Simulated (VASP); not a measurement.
# SrCl2 (Fm-3m) in VASP: further runs

Aim: see how the results for SrCl2 move with the level of theory and the settings. Levels: PBEsol, r2SCAN. Tasks: single point.

All numbers are computed with VASP 6.6.1; they aren't measurements. Logs are shortened: lines on timing, memory, paths and dates and some standing lists are left out, and cuts for length are marked.

## (1) The cell of the first run

Symmetry: Fm-3m, No. 225, cubic system. Conventional cell: a = 6.908 Å, b = 6.908 Å, c = 6.908 Å, α = 90.00°, β = 90.00°, γ = 90.00°. Within 3.9 Å of Cl (site symmetry -43m) lie 4 Sr at 2.99 Å and 6 Cl at 3.45 Å. Sr (site symmetry m-3m) has 8 Cl at 2.99 Å within 3.9 Å.

## (2) Single point, PBEsol

INCAR

```
PREC = Accurate
ENCUT = 520
EDIFF = 1E-6
ISMEAR = -1
SIGMA = 0.05
LREAL = Auto
LASPH = True
NELM = 100
ALGO = Normal
ISIF = 2
LWAVE = False
LCHARG = False
GGA = PS
NBANDS = 438
ISYM = 0
LUSENCCL = False
```

KPOINTS

```
Automatic mesh
0
Gamma
  1 1 1
  0.25 0.25 0.25
```

POSCAR

```
SrCl2
1.0
   13.8162160000      0.0000000000      0.0000000000
    0.0000000000     13.8162160000      0.0000000000
    0.0000000000      0.0000000000     13.8162160000
Cl Sr
64 32
Direct
    0.3750000000      0.1250000000      0.1250000000
    0.3750000000      0.1250000000      0.6250000000
    0.3750000000      0.6250000000      0.1250000000
    0.3750000000      0.6250000000      0.6250000000
    0.8750000000      0.1250000000      0.1250000000
    0.8750000000      0.1250000000      0.6250000000
    0.8750000000      0.6250000000      0.1250000000
    0.8750000000      0.6250000000      0.6250000000
    0.1250000000      0.3750000000      0.1250000000
    0.1250000000      0.3750000000      0.6250000000
    0.1250000000      0.8750000000      0.1250000000
    0.1250000000      0.8750000000      0.6250000000
    0.6250000000      0.3750000000      0.1250000000
    0.6250000000      0.3750000000      0.6250000000
    0.6250000000      0.8750000000      0.1250000000
    0.6250000000      0.8750000000      0.6250000000
    0.1250000000      0.1250000000      0.3750000000
    0.1250000000      0.1250000000      0.8750000000
    0.1250000000      0.6250000000      0.3750000000
    0.1250000000      0.6250000000      0.8750000000
    0.6250000000      0.1250000000      0.3750000000
    0.6250000000      0.1250000000      0.8750000000
    0.6250000000      0.6250000000      0.3750000000
    0.6250000000      0.6250000000      0.8750000000
    0.1250000000      0.1250000000      0.1250000000
    0.1250000000      0.1250000000      0.6250000000
    0.1250000000      0.6250000000      0.1250000000
    0.1250000000      0.6250000000      0.6250000000
    0.6250000000      0.1250000000      0.1250000000
    0.6250000000      0.1250000000      0.6250000000
    0.6250000000      0.6250000000      0.1250000000
    0.6250000000      0.6250000000      0.6250000000
    0.3750000000      0.3750000000      0.3750000000
    0.3750000000      0.3750000000      0.8750000000
    0.3750000000      0.8750000000      0.3750000000
    0.3750000000      0.8750000000      0.8750000000
    0.8750000000      0.3750000000      0.3750000000
    0.8750000000      0.3750000000      0.8750000000
    0.8750000000      0.8750000000      0.3750000000
    0.8750000000      0.8750000000      0.8750000000
    0.3750000000      0.3750000000      0.1250000000
    0.3750000000      0.3750000000      0.6250000000
    0.3750000000      0.8750000000      0.1250000000
    0.3750000000      0.8750000000      0.6250000000
    0.8750000000      0.3750000000      0.1250000000
    0.8750000000      0.3750000000      0.6250000000
    0.8750000000      0.8750000000      0.1250000000
    0.8750000000      0.8750000000      0.6250000000
    0.3750000000      0.1250000000      0.3750000000
    0.3750000000      0.1250000000      0.8750000000
    0.3750000000      0.6250000000      0.3750000000
    0.3750000000      0.6250000000      0.8750000000
    0.8750000000      0.1250000000      0.3750000000
    0.8750000000      0.1250000000      0.8750000000
    0.8750000000      0.6250000000      0.3750000000
    0.8750000000      0.6250000000      0.8750000000
    0.1250000000      0.3750000000      0.3750000000
    0.1250000000      0.3750000000      0.8750000000
    0.1250000000      0.8750000000      0.3750000000
    0.1250000000      0.8750000000      0.8750000000
    0.6250000000      0.3750000000      0.3750000000
    0.6250000000      0.3750000000      0.8750000000
    0.6250000000      0.8750000000      0.3750000000
    0.6250000000      0.8750000000      0.8750000000
    0.0000000000      0.0000000000      0.0000000000
    0.0000000000      0.0000000000      0.5000000000
    0.0000000000      0.5000000000      0.0000000000
    0.0000000000      0.5000000000      0.5000000000
    0.5000000000      0.0000000000      0.0000000000
    0.5000000000      0.0000000000      0.5000000000
    0.5000000000      0.5000000000      0.0000000000
    0.5000000000      0.5000000000      0.5000000000
    0.2500000000      0.2500000000      0.0000000000
    0.2500000000      0.2500000000      0.5000000000
    0.2500000000      0.7500000000      0.0000000000
    0.2500000000      0.7500000000      0.5000000000
    0.7500000000      0.2500000000      0.0000000000
    0.7500000000      0.2500000000      0.5000000000
    0.7500000000      0.7500000000      0.0000000000
    0.7500000000      0.7500000000      0.5000000000
    0.2500000000      0.0000000000      0.2500000000
    0.2500000000      0.0000000000      0.7500000000
    0.2500000000      0.5000000000      0.2500000000
    0.2500000000      0.5000000000      0.7500000000
    0.7500000000      0.0000000000      0.2500000000
    0.7500000000      0.0000000000      0.7500000000
    0.7500000000      0.5000000000      0.2500000000
    0.7500000000      0.5000000000      0.7500000000
    0.0000000000      0.2500000000      0.2500000000
    0.0000000000      0.2500000000      0.7500000000
    0.0000000000      0.7500000000      0.2500000000
    0.0000000000      0.7500000000      0.7500000000
    0.5000000000      0.2500000000      0.2500000000
    0.5000000000      0.2500000000      0.7500000000
    0.5000000000      0.7500000000      0.2500000000
    0.5000000000      0.7500000000      0.7500000000
```

Potentials or basis: VASP PAW PBE potentials, release 64 (Cl, Sr_sv).

On the command line:

```console
cat potpaw_PBE.64/Cl/POTCAR potpaw_PBE.64/Sr_sv/POTCAR > POTCAR
mpirun -np 1 vasp_std > vasp.out
```

OUTCAR:

```text
PREC = Accurate
   ENCUT = 520
   EDIFF = 1E-6
   ISMEAR = -1
   LREAL = Auto
   LASPH = True
   NELM = 100
   ISIF = 2
   GGA = PS
   ISYM = 0

 ion  position               nearest neighbor table
   1  0.375  0.125  0.125-  69 2.99  73 2.99  81 2.99  93 2.99
   2  0.375  0.125  0.625-  70 2.99  74 2.99  82 2.99  94 2.99
   3  0.375  0.625  0.125-  71 2.99  75 2.99  83 2.99  95 2.99
   4  0.375  0.625  0.625-  72 2.99  76 2.99  84 2.99  96 2.99
   5  0.875  0.125  0.125-  65 2.99  77 2.99  85 2.99  89 2.99
   6  0.875  0.125  0.625-  66 2.99  78 2.99  86 2.99  90 2.99
[... 108 lines left out ...]
  90  0.000  0.250  0.750-   6 2.99  10 2.99  18 2.99  26 2.99  38 2.99  46 2.99  54 2.99  58 2.99
                            65 4.88  66 4.88  67 4.88  68 4.88  73 4.88  74 4.88  77 4.88  78 4.88
  91  0.000  0.750  0.250-   7 2.99  11 2.99  19 2.99  27 2.99  39 2.99  47 2.99  55 2.99  59 2.99
                            65 4.88  66 4.88  67 4.88  68 4.88  75 4.88  76 4.88  79 4.88  80 4.88
  92  0.000  0.750  0.750-   8 2.99  12 2.99  20 2.99  28 2.99  40 2.99  48 2.99  56 2.99  60 2.99
                            65 4.88  66 4.88  67 4.88  68 4.88  75 4.88  76 4.88  79 4.88  80 4.88
  93  0.500  0.250  0.250-   1 2.99  13 2.99  21 2.99  29 2.99  33 2.99  41 2.99  49 2.99  61 2.99
                            69 4.88  70 4.88  71 4.88  72 4.88  73 4.88  74 4.88  77 4.88  78 4.88
  94  0.500  0.250  0.750-   2 2.99  14 2.99  22 2.99  30 2.99  34 2.99  42 2.99  50 2.99  62 2.99
                            69 4.88  70 4.88  71 4.88  72 4.88  73 4.88  74 4.88  77 4.88  78 4.88
  95  0.500  0.750  0.250-   3 2.99  15 2.99  23 2.99  31 2.99  35 2.99  43 2.99  51 2.99  63 2.99
                            69 4.88  70 4.88  71 4.88  72 4.88  75 4.88  76 4.88  79 4.88  80 4.88
  96  0.500  0.750  0.750-   4 2.99  16 2.99  24 2.99  32 2.99  36 2.99  44 2.99  52 2.99  64 2.99
                            69 4.88  70 4.88  71 4.88  72 4.88  75 4.88  76 4.88  79 4.88  80 4.88

IMPORTANT INFORMATION: All symmetrisations will be switched off!
NOSYMM: (Re-)initialisation of all symmetry stuff for point group C_1.

----------------------------------------------------------------------------------------

                                     Primitive cell

  volume of cell :    2637.3474

  direct lattice vectors                    reciprocal lattice vectors
    13.816216000  0.000000000  0.000000000     0.072378718  0.000000000  0.000000000
     0.000000000 13.816216000  0.000000000     0.000000000  0.072378718  0.000000000
     0.000000000  0.000000000 13.816216000     0.000000000  0.000000000  0.072378718

  length of vectors
    13.816216000 13.816216000 13.816216000     0.072378718  0.072378718  0.072378718

  position of ions in fractional coordinates (direct lattice)
     0.375000000  0.125000000  0.125000000
     0.375000000  0.125000000  0.625000000
     0.375000000  0.625000000  0.125000000
     0.375000000  0.625000000  0.625000000
     0.875000000  0.125000000  0.125000000
     0.875000000  0.125000000  0.625000000
[... 88 lines left out ...]
     0.500000000  0.750000000  0.250000000
     0.500000000  0.750000000  0.750000000

  ion indices of the primitive-cell ions
   primitive index   ion index
                 1           1
                 2           2
                 3           3
                 4           4
                 5           5
                 6           6
[... 88 lines left out ...]
                95          95
                96          96

----------------------------------------------------------------------------------------

 KPOINTS: Automatic mesh

Automatic generation of k-mesh.
 Grid dimensions read from file:
 generate k-points for:    1    1    1

 Generating k-lattice:

[... 28 lines left out ...]
   NGX,Y,Z   is equivalent  to a cutoff of  13.00, 13.00, 13.00 a.u.
   NGXF,Y,Z  is equivalent  to a cutoff of  25.99, 25.99, 25.99 a.u.
 SYSTEM =  unknown system
   PREC   = accura    normal or accurate (medium, high low for compatibility)
   ISTART =      0    job   : 0-new  1-cont  2-samecut
   ICHARG =      2    charge: 1-file 2-atom 10-const
   ISPIN  =      1    spin polarized calculation?
   LNONCOLLINEAR =      F non collinear calculations
   LSORBIT =      F    spin-orbit coupling
   LASPH  =      T    aspherical Exc in radial PAW
   ENCUT  =  520.0 eV  38.22 Ry    6.18 a.u.  25.69 25.69 25.69*2*pi/ulx,y,z
   NELM   =    100;   NELMIN=  2; NELMDL= -5     # of ELM steps
   EDIFF  = 0.1E-05   stopping-criterion for ELM
   LREAL  =      T    real-space projection
   EDIFFG = 0.1E-04   stopping-criterion for IOM
   NSW    =      0    number of steps for IOM
   IBRION =     -1    ionic relax: 0-MD 1-quasi-New 2-CG
   NFREE  =      0    steps in history (QN), initial steepest desc. (CG)
   ISIF   =      2    stress and relaxation
   ISYM   =      0    0-nonsym 1-usesym 2-fastsym
   POTIM  = 0.5000    time-step for ionic-motion
   TEBEG  =    0.0;   TEEND  =   0.0 temperature during run
   PSTRESS=    0.0 pullay stress
   NELECT =     768.0000    total number of electrons
   NUPDOWN=      -1.0000    fix difference up-down
   EMIN   =  10.00;   EMAX   =-10.00  energy-range for DOS
   EFERMI =   0.00;   METHOD = LEGACY
   ISMEAR =    -1;   SIGMA  =   0.05  broadening in eV -4-tet -1-fermi 0-gaus
   EFERMI_NEDOS =   21; number of points for ismear=-14 and -15
   IALGO  =     38    algorithm
   IMIX   =      4    mixing-type and parameters
     AMIX     =   0.40;   BMIX     =  1.00
     AMIX_MAG =   1.60;   BMIX_MAG =  1.00
  volume/ion in A,a.u.               =      27.47       185.39
  Fermi-wavevector in a.u.,A,eV,Ry     =   1.085108  2.050556 16.020294  1.177458
  Thomas-Fermi vector in A             =   2.221213
   LORBIT       =      0    0 simple, 1 ext, 2 COOP (PROOUT), +10 PAW based schemes
   GGA     = PS    functional components
   LHFCALC =     F    Hartree Fock is set to
   AEXX    =    0.0000 exact exchange contribution
   IVDW    =     0    specifies the selected vdW correction
   LEPSILON=     F    determine dielectric tensor
   LRPA    =     F    only Hartree local field effects (RPA)
 non-spin polarized calculation
  energy-cutoff  :      520.00
  volume of cell :     2637.35
 maximum number of plane-waves:     71046
 NGX is ok and might be reduce to   108

 number of electron     768.0000263 magnetization

 Free energy of the ion-electron system (eV)
  ---------------------------------------------------
  ext. energy  EPLUGINS =         0.00000000
  ---------------------------------------------------
  free energy    TOTEN  =      -426.98757922 eV

  energy without entropy =     -426.98757922  energy(sigma->0) =     -426.98757922

 E-fermi :   1.4210     XC(G=0):  -8.6234

 val. band max:        0.1392006542   @ k =  -0.2500   0.2500   0.2500
 cond. band min:       5.8160511566   @ k =   0.2500   0.2500   0.2500
 fundamental gap:      5.6768505024
 Fermi energy:         1.4209902723

 k-point     1 :       0.2500    0.2500    0.2500
  band No.  band energies     occupation
      1     -32.4246      2.00000
      2     -32.4232      2.00000
      3     -32.4232      2.00000
      4     -32.4232      2.00000
      5     -32.4223      2.00000
      6     -32.4223      2.00000
[... 1585 lines left out ...]
    395       6.2519      0.00000
    396       6.2519      0.00000
 [bands above 396 left out]

------------------------ aborting loop because EDIFF is reached ----------------------------------------

  FORCE on cell =-STRESS in cart. coord.  units (eV):
  Direction    XX          YY          ZZ          XY          YZ          ZX
  --------------------------------------------------------------------------------------
  -------------------------------------------------------------------------------------
  Total        2.1404655      2.1404561      2.1404707     -0.0000133     -0.0000046     -0.0000154
  in kB        1.3003237      1.3003180      1.3003268     -0.0000081     -0.0000028     -0.0000093
  external PRESSURE =       1.3003228 kB  Pullay stress =       0.0000000 kB

 VOLUME and BASIS-vectors are now :
 -----------------------------------------------------------------------------
  energy-cutoff  :      520.00
  volume of cell :     2637.35
      direct lattice vectors                 reciprocal lattice vectors
    13.816216000  0.000000000  0.000000000     0.072378718  0.000000000  0.000000000
     0.000000000 13.816216000  0.000000000     0.000000000  0.072378718  0.000000000
     0.000000000  0.000000000 13.816216000     0.000000000  0.000000000  0.072378718

 POSITION                                       TOTAL-FORCE (eV/Angst)
 -----------------------------------------------------------------------------------
      5.18108      1.72703      1.72703         0.000000      0.000001     -0.000000
      5.18108      1.72703      8.63514         0.000001      0.000002      0.000001
      5.18108      8.63514      1.72703         0.000001     -0.000002     -0.000002
      5.18108      8.63514      8.63514         0.000000     -0.000001      0.000001
     12.08919      1.72703      1.72703        -0.000000      0.000001     -0.000000
     12.08919      1.72703      8.63514        -0.000001      0.000002     -0.000001
[... 88 lines left out ...]
      6.90811     10.36216      3.45405         0.000007     -0.000005      0.000001
      6.90811     10.36216     10.36216        -0.000002      0.000003      0.000002
 -----------------------------------------------------------------------------------
    total drift:                               -0.000019     -0.000019     -0.000011

  FREE ENERGIE OF THE ION-ELECTRON SYSTEM (eV)
  ---------------------------------------------------
  free  energy   TOTEN  =      -426.9875792163 eV

  energy  without entropy=     -426.9875792162  energy(sigma->0) =     -426.98757922
```

Wall time 7 min (1 × NVIDIA H100 80GB with 1 thread of AMD EPYC 7R13 (Zen 3), shared host); peak memory 4.2 GiB.

What came out:

```yaml
Free_energy: -426.9876 eV
Pressure: 0.1 GPa
Band_gap_on_the_k_mesh: 5.68 eV
```

Levels at points of the mesh, in eV from the valence-band top:
```csv
k point,band 380,band 381,band 382,band 383,band 384,band 385,band 386,band 387,band 388,band 389
"(0.25, 0.25, 0.25)",-0.08,-0.08,0.00,0.00,0.00,5.68,5.68,5.68,5.75,6.00
```

Caveat: the PAW data sets were made with another functional, which shifts forces and pressure a little; a shifted mesh leaves out Γ, where band edges can lie. A k mesh can miss the band edges.

## (3) Single point, r2SCAN

POSCAR is that of step 2.

INCAR.step1

```
PREC     = Accurate       # precision mode
ENCUT    = 520            # plane-wave cutoff, eV
ISMEAR   = -1             # smearing method
SIGMA    = 0.05           # smearing width, eV
LREAL    = Auto         
LASPH    = T              # aspherical terms in the spheres
NELM     = 100            # most SCF steps
NBANDS   = 438            # bands
ISYM     = 0            
GGA      = PE             # functional
ALGO     = Normal         # electronic algorithm
EDIFF    = 1E-4           # SCF threshold, eV
LWAVE    = T              # write WAVECAR
LCHARG   = F              # write CHGCAR
LUSENCCL = F
```

INCAR.step2

```
PREC     = Accurate       # precision mode
ENCUT    = 520            # plane-wave cutoff, eV
EDIFF    = 1E-6           # SCF threshold, eV
ISMEAR   = -1             # smearing method
SIGMA    = 0.05           # smearing width, eV
LREAL    = Auto         
LASPH    = T              # aspherical terms in the spheres
NELM     = 100            # most SCF steps
ALGO     = Normal         # electronic algorithm
ISIF     = 2              # what is computed and relaxed
LWAVE    = F              # write WAVECAR
LCHARG   = F              # write CHGCAR
METAGGA  = R2SCAN         # meta-GGA
LMIXTAU  = T            
NBANDS   = 438            # bands
ISYM     = 0            
ISTART   = 1            
LUSENCCL = F
```

KPOINTS is that of step 2.

Potentials or basis: VASP PAW PBE potentials, release 64 (Cl, Sr_sv).

On the command line:

```console
cat potpaw_PBE.64/Cl/POTCAR potpaw_PBE.64/Sr_sv/POTCAR > POTCAR
cp INCAR.step1 INCAR
mpirun -np 1 vasp_std > vasp.out
cp INCAR.step2 INCAR
mpirun -np 1 vasp_std > vasp.out
```

Run time: 14 min. Hardware: 1 × NVIDIA H100 80GB with 1 thread of AMD EPYC 7R13 (Zen 3), shared host; peak memory 4.5 GiB.

It converged, with:

```
Free energy            : -1141.7988 eV
Pressure               : 1.6 GPa
Band gap on the k mesh : 6.30 eV
```

Levels at points of the mesh, in eV from the valence-band top:
| k point | band 381 | band 382 | band 383 | band 384 | band 385 | band 386 | band 387 | band 388 |
| --- | --- | --- | --- | --- | --- | --- | --- | --- |
| (0.25, 0.25, 0.25) | -0.08 | 0.00 | 0.00 | 0.00 | 6.30 | 6.30 | 6.30 | 6.57 |

Caveat: the PAW data sets were made with another functional, which shifts forces and pressure a little; a shifted mesh leaves out Γ, where band edges can lie. A k mesh can miss the band edges.
